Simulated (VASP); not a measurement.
# Sn (Fd-3m) in VASP: electric field gradients with PBE

Aim: the electric field gradients of Sn with PBE.

Program: VASP 6.6.1. These are calculated values, not measurements. Logs are shortened: lines on timing, memory, paths and dates and some standing lists are left out, and cuts for length are marked.

## Step 1: The cell of the first run

Symmetry: Fd-3m, No. 227, cubic system. Conventional cell: a = 6.588 Å, b = 6.588 Å, c = 6.588 Å, α = 90.00°, β = 90.00°, γ = 90.00°. Within 3.8 Å of Sn (site symmetry -43m) lie 4 Sn at 2.85 Å.

This isn't the form of Sn at room conditions, which is tetragonal (white tin).

## Step 2: Electric field gradients, PBE

Input file INCAR:

```
ALGO = Normal
EDIFF = 1E-8
ENCUT = 400
GGA = PE
GGA_COMPAT = False
ISIF = 2
ISMEAR = -4
LASPH = True
LCHARG = False
LEFG = True
LREAL = False
LWAVE = False
NBANDS = 21
NELM = 120
PREC = Accurate
SIGMA = 0.1
```

Input file KPOINTS:

```
k-points
0
Gamma
  9 9 9
```

Input file POSCAR:

```
Sn
1.0
    0.0000000000      3.2942374582      3.2942374582
    3.2942374582      0.0000000000      3.2942374582
    3.2942374582      3.2942374582      0.0000000000
Sn
2
Direct
    0.0000000000      0.0000000000      0.0000000000
    0.2500000000      0.2500000000      0.2500000000
```

Potentials or basis: VASP PAW PBE potentials, release 64 (Sn_d).

The run is started by

```sh
$ cat potpaw_PBE.64/Sn_d/POTCAR > POTCAR
$ mpirun -np 1 vasp_std > vasp.out
```

OUTCAR:

```text
EDIFF = 1E-8
   ENCUT = 400
   GGA = PE
   ISIF = 2
   ISMEAR = -4
   LASPH = True
   LREAL = False
   NELM = 120
   PREC = Accurate

 ion  position               nearest neighbor table
   1  0.000  0.000  0.000-   2 2.85   2 2.85   2 2.85   2 2.85
   2  0.250  0.250  0.250-   1 2.85   1 2.85   1 2.85   1 2.85

  LATTYP: Found a face centered cubic cell.
 ALAT       =     6.5884749164

  Lattice vectors:

 A1 = (   0.0000000000,   3.2942374582,   3.2942374582)
 A2 = (   3.2942374582,   0.0000000000,   3.2942374582)
 A3 = (   3.2942374582,   3.2942374582,   0.0000000000)

Analysis of symmetry for initial positions (statically):
=====================================================================
 Subroutine PRICEL returns:
 Original cell was already a primitive cell.

 Routine SETGRP: Setting up the symmetry group for a
 face centered cubic supercell.

 Subroutine GETGRP returns: Found 48 space group operations
 (whereof 24 operations were pure point group operations)
 out of a pool of 48 trial point group operations.

The static configuration has the point symmetry T_d .
 The point group associated with its full space group is O_h .

Analysis of symmetry for dynamics (positions and initial velocities):
=====================================================================
 Subroutine PRICEL returns:
 Original cell was already a primitive cell.

 Routine SETGRP: Setting up the symmetry group for a
 face centered cubic supercell.

 Subroutine GETGRP returns: Found 48 space group operations
 (whereof 24 operations were pure point group operations)
 out of a pool of 48 trial point group operations.

The dynamic configuration has the point symmetry T_d .
 The point group associated with its full space group is O_h .

 Subroutine INISYM returns: Found 48 space group operations
 (whereof 24 operations are pure point group operations),
 and found     1 'primitive' translations

----------------------------------------------------------------------------------------

                                     Primitive cell

  volume of cell :      71.4981

  direct lattice vectors                    reciprocal lattice vectors
     0.000000000  3.294237458  3.294237458    -0.151780194  0.151780194  0.151780194
     3.294237458  0.000000000  3.294237458     0.151780194 -0.151780194  0.151780194
     3.294237458  3.294237458  0.000000000     0.151780194  0.151780194 -0.151780194

  length of vectors
     4.658755291  4.658755291  4.658755291     0.262891007  0.262891007  0.262891007

  position of ions in fractional coordinates (direct lattice)
     0.000000000  0.000000000  0.000000000
     0.250000000  0.250000000  0.250000000

  ion indices of the primitive-cell ions
   primitive index   ion index
                 1           1
                 2           2

----------------------------------------------------------------------------------------

 KPOINTS: k-points

Automatic generation of k-mesh.
 Grid dimensions read from file:
 generate k-points for:    9    9    9

 Generating k-lattice:

  Cartesian coordinates                     Fractional coordinates (reciprocal lattice)
    -0.016864466  0.016864466  0.016864466     0.111111111  0.000000000  0.000000000
     0.016864466 -0.016864466  0.016864466     0.000000000  0.111111111  0.000000000
     0.016864466  0.016864466 -0.016864466     0.000000000  0.000000000  0.111111111

  Length of vectors
     0.029210112  0.029210112  0.029210112

  Shift w.r.t. Gamma in fractional coordinates (k-lattice)
     0.000000000  0.000000000  0.000000000

 TETIRR: Found    115 inequivalent tetrahedra from     4374

 Subroutine IBZKPT returns following result:
 ===========================================

 Found     35 irreducible k-points:

 Following reciprocal coordinates:
            Coordinates               Weight
  0.000000  0.000000  0.000000      1.000000
  0.111111  0.000000  0.000000      8.000000
  0.222222  0.000000  0.000000      8.000000
  0.333333  0.000000  0.000000      8.000000
  0.444444  0.000000  0.000000      8.000000
  0.111111  0.111111  0.000000      6.000000
[... 16 lines left out ...]
 -0.333333  0.333333  0.000000     12.000000
  0.444444  0.444444  0.000000      6.000000
 [... further k-points ...]
   k-points           NKPTS =     35   k-points in BZ     NKDIM =     35   number of bands    NBANDS=     21
   number of dos      NEDOS =    301   number of ions     NIONS =      2
   total plane-waves  NPLWV =  27000
   dimension x,y,z NGX =    30 NGY =   30 NGZ =   30
   dimension x,y,z NGXF=    60 NGYF=   60 NGZF=   60
   ions per type =               2
   NGX,Y,Z   is equivalent  to a cutoff of  10.71, 10.71, 10.71 a.u.
   NGXF,Y,Z  is equivalent  to a cutoff of  21.41, 21.41, 21.41 a.u.
 SYSTEM =  unknown system
   PREC   = accura    normal or accurate (medium, high low for compatibility)
   ISTART =      0    job   : 0-new  1-cont  2-samecut
   ICHARG =      2    charge: 1-file 2-atom 10-const
   ISPIN  =      1    spin polarized calculation?
   LNONCOLLINEAR =      F non collinear calculations
   LSORBIT =      F    spin-orbit coupling
   LASPH  =      T    aspherical Exc in radial PAW
   ENCUT  =  400.0 eV  29.40 Ry    5.42 a.u.   7.60  7.60  7.60*2*pi/ulx,y,z
   NELM   =    120;   NELMIN=  2; NELMDL= -5     # of ELM steps
   EDIFF  = 0.1E-07   stopping-criterion for ELM
   LREAL  =      F    real-space projection
   EDIFFG = 0.1E-06   stopping-criterion for IOM
   NSW    =      0    number of steps for IOM
   IBRION =     -1    ionic relax: 0-MD 1-quasi-New 2-CG
   NFREE  =      0    steps in history (QN), initial steepest desc. (CG)
   ISIF   =      2    stress and relaxation
   ISYM   =      2    0-nonsym 1-usesym 2-fastsym
   POTIM  = 0.5000    time-step for ionic-motion
   TEBEG  =    0.0;   TEEND  =   0.0 temperature during run
   PSTRESS=    0.0 pullay stress
   NELECT =      28.0000    total number of electrons
   NUPDOWN=      -1.0000    fix difference up-down
   EMIN   =  10.00;   EMAX   =-10.00  energy-range for DOS
   EFERMI =   0.00;   METHOD = LEGACY
   ISMEAR =    -4;   SIGMA  =   0.10  broadening in eV -4-tet -1-fermi 0-gaus
   EFERMI_NEDOS =   21; number of points for ismear=-14 and -15
   IALGO  =     38    algorithm
   IMIX   =      4    mixing-type and parameters
     AMIX     =   0.40;   BMIX     =  1.00
     AMIX_MAG =   1.60;   BMIX_MAG =  1.00
  volume/ion in A,a.u.               =      35.75       241.25
  Fermi-wavevector in a.u.,A,eV,Ry     =   1.197740  2.263401 19.518666  1.434581
  Thomas-Fermi vector in A             =   2.333647
   LORBIT       =      0    0 simple, 1 ext, 2 COOP (PROOUT), +10 PAW based schemes
   GGA     = PE    functional components
   LHFCALC =     F    Hartree Fock is set to
   AEXX    =    0.0000 exact exchange contribution
   IVDW    =     0    specifies the selected vdW correction
   LEPSILON=     F    determine dielectric tensor
   LRPA    =     F    only Hartree local field effects (RPA)
 non-spin polarized calculation
 Fermi weights with tetrahedron method witout Bloechl corrections
  energy-cutoff  :      400.00
  volume of cell :       71.50
 maximum number of plane-waves:      1317
   NGX = 15   NGY = 15   NGZ = 15

 number of electron      28.0000020 magnetization

 Free energy of the ion-electron system (eV)
  ---------------------------------------------------
  ext. energy  EPLUGINS =         0.00000000
  ---------------------------------------------------
  free energy    TOTEN  =        -7.67945586 eV

  energy without entropy =       -7.67945586  energy(sigma->0) =       -7.67945586

 E-fermi :   5.1841     XC(G=0):  -8.6756

 val. band max:        5.2615504271   @ k =   0.0000   0.0000   0.0000
 cond. band min:       5.1026354028   @ k =   0.4444   0.0000   0.0000
 fundamental gap:     -0.1589150243
 Fermi energy:         5.1840617309

 k-point     1 :       0.0000    0.0000    0.0000
  band No.  band energies     occupation
      1     -16.4246      2.00000
      2     -16.4246      2.00000
      3     -16.4246      2.00000
      4     -16.3711      2.00000
      5     -16.3711      2.00000
      6     -16.0972      2.00000
[... 13 lines left out ...]
     20      13.0269      0.00000
     21      13.0269      0.00000

 k-point     2 :       0.1111    0.0000    0.0000
  band No.  band energies     occupation
      1     -16.4324      2.00000
      2     -16.4324      2.00000
      3     -16.4219      2.00000
      4     -16.3602      2.00000
      5     -16.3602      2.00000
      6     -16.1160      2.00000
[... 13 lines left out ...]
     20      12.2993      0.00000
     21      12.2993      0.00000

 k-point     3 :       0.2222    0.0000    0.0000
  band No.  band energies     occupation
      1     -16.4446      2.00000
      2     -16.4446      2.00000
      3     -16.4149      2.00000
      4     -16.3409      2.00000
      5     -16.3409      2.00000
      6     -16.1346      2.00000
[... 13 lines left out ...]
     20      11.9709      0.00000
     21      11.9709      0.00000

 k-point     4 :       0.3333    0.0000    0.0000
  band No.  band energies     occupation
      1     -16.4528      2.00000
      2     -16.4528      2.00000
      3     -16.4065      2.00000
      4     -16.3257      2.00000
      5     -16.3257      2.00000
      6     -16.1471      2.00000
[... 13 lines left out ...]
     20      12.4321      0.00000
     21      12.4321      0.00000

 k-point     5 :       0.4444    0.0000    0.0000
  band No.  band energies     occupation
      1     -16.4564      2.00000
      2     -16.4564      2.00000
      3     -16.4008      2.00000
      4     -16.3185      2.00000
      5     -16.3185      2.00000
      6     -16.1525      2.00000
[... 13 lines left out ...]
     20      13.4879      0.00000
     21      13.4879      0.00000
[... 382 lines left out ...]
     20      14.3489      0.00000
     21      14.7822      0.00000

 k-point    22 :      -0.4444    0.3333    0.0000
  band No.  band energies     occupation
      1     -16.4865      2.00000
      2     -16.4695      2.00000
      3     -16.3552      2.00000
      4     -16.2777      2.00000
      5     -16.2580      2.00000
      6     -16.2238      2.00000
[... 13 lines left out ...]
     20      13.6237      0.00000
     21      15.2284      0.00000

 k-point    23 :      -0.3333    0.3333    0.0000
  band No.  band energies     occupation
      1     -16.4905      2.00000
      2     -16.4702      2.00000
      3     -16.3490      2.00000
      4     -16.2619      2.00000
      5     -16.2555      2.00000
      6     -16.2354      2.00000
[... 13 lines left out ...]
     20      12.4731      0.00000
     21      15.6306      0.00000

 k-point    24 :       0.4444    0.4444    0.0000
  band No.  band energies     occupation
      1     -16.4692      2.00000
      2     -16.4692      2.00000
      3     -16.3733      2.00000
      4     -16.3211      2.00000
      5     -16.2546      2.00000
      6     -16.2063      2.00000
[... 13 lines left out ...]
     20      14.7677      0.00000
     21      15.2091      0.00000

 [... further k-points ...]

------------------------ aborting loop because EDIFF is reached ----------------------------------------

  FORCE on cell =-STRESS in cart. coord.  units (eV):
  Direction    XX          YY          ZZ          XY          YZ          ZX
  --------------------------------------------------------------------------------------
  -------------------------------------------------------------------------------------
  Total        0.4637906      0.4637906      0.4637906      0.0000000      0.0000000     -0.0000000
  in kB       10.3929251     10.3929251     10.3929251      0.0000000      0.0000000     -0.0000000
  external PRESSURE =      10.3929251 kB  Pullay stress =       0.0000000 kB

 VOLUME and BASIS-vectors are now :
 -----------------------------------------------------------------------------
  energy-cutoff  :      400.00
  volume of cell :       71.50
      direct lattice vectors                 reciprocal lattice vectors
     0.000000000  3.294237458  3.294237458    -0.151780194  0.151780194  0.151780194
     3.294237458  0.000000000  3.294237458     0.151780194 -0.151780194  0.151780194
     3.294237458  3.294237458  0.000000000     0.151780194  0.151780194 -0.151780194

 POSITION                                       TOTAL-FORCE (eV/Angst)
 -----------------------------------------------------------------------------------
      0.00000      0.00000      0.00000         0.000000      0.000000      0.000000
      1.64712      1.64712      1.64712        -0.000000     -0.000000     -0.000000
 -----------------------------------------------------------------------------------
    total drift:                                0.000000     -0.000000      0.000000

  FREE ENERGIE OF THE ION-ELECTRON SYSTEM (eV)
  ---------------------------------------------------
  free  energy   TOTEN  =        -7.6794558571 eV

  energy  without entropy=       -7.6794558571  energy(sigma->0) =       -7.67945586

 Electric field gradients (V/A^2)
---------------------------------------------------------------------
 ion       V_xx      V_yy      V_zz      V_xy      V_xz      V_yz
---------------------------------------------------------------------
   1      -0.000     0.000     0.000    -0.001    -0.001    -0.001
   2      -0.000     0.000     0.000    -0.001    -0.001    -0.001
---------------------------------------------------------------------

 Electric field gradients after diagonalization (V/A^2)
 (convention: |V_zz| > |V_xx| > |V_yy|)
----------------------------------------------------------------------
 ion       V_xx      V_yy      V_zz     asymmetry (V_yy - V_xx)/ V_zz
----------------------------------------------------------------------
   1       0.001     0.001    -0.002       0.000
   2       0.001     0.001    -0.002       0.000
----------------------------------------------------------------------

           NMR quadrupolar parameters

 Cq : quadrupolar parameter    Cq=e*Q*V_zz/h
 eta: asymmetry parameters     (V_yy - V_xx)/ V_zz
 Q  : nuclear electric quadrupole moment in mb (millibarn)
----------------------------------------------------------------------
 ion       Cq(MHz)       eta       Q (mb)
----------------------------------------------------------------------
   1      -0.000       0.000       1.000
   2      -0.000       0.000       1.000
----------------------------------------------------------------------
```

Run time: 33 s. Hardware: 1 thread of Intel Xeon 8481C, shared host; peak memory 0.18 GiB.

What came out:

| Quantity | Value |
| --- | --- |
| Free energy | -7.6795 eV |
| Pressure | 1.0 GPa |
| Band gap on the k mesh | zero (bands 14 and 15 overlap by 0.16 eV) |
| Largest electric field gradient by atom | under 0.05 V/Å² on every atom |

Levels at points of the mesh, in eV from the Fermi level:
```
           k point  band 10  band 11  band 12  band 13  band 14  band 15  band 16  band 17  band 18  band 19
(0.00, 0.00, 0.00)   -21.28   -10.32    -0.96     0.08     0.08     0.08     2.14     2.14     2.14     4.98
```

Caveat: spin-orbit coupling is left out, which moves the levels of the heavy elements; tetrahedron occupations give inexact forces and stress in metals.
